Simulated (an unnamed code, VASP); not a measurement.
## One calculation of Zr, two programs

```
Zr
1.0
     5.16865    0.00000    0.00000
    -2.58432    4.47618    0.00000
     0.00000    0.00000    2.74428
Zr
2
Direct
  0.33333 0.66667 0.00000
  0.66667 0.33333 0.00000
```

Alike in both runs: functional PBE; k mesh 12 × 12 × 20; occupations gaussian, width 0.1 eV; no spin polarisation.

The unnamed code relaxed the structure, and its values are those at the end. VASP's run is a single point on that final structure, the one shown.

```csv
,VASP,unnamed code
version,VASP 6.6.1,unnamed code
potentials or method,"VASP PAW PBE potentials, release 64 (Zr_sv)","scalar-relativistic, plane waves, PAW"
plane-wave cutoff (eV),520,420
valence electrons in the cell,24,24
```

|  | VASP | unnamed code | unnamed code less VASP |
| --- | --- | --- | --- |
| gap on the k mesh at the Fermi level (eV) | none | none | - |
| pressure (GPa) | 0.0 | 0.0 | -0.03 |

A gap of «none» marks a metal or a gap that the smearing closes. With one functional, cell and mesh, what is left measures potentials, basis and numerics.
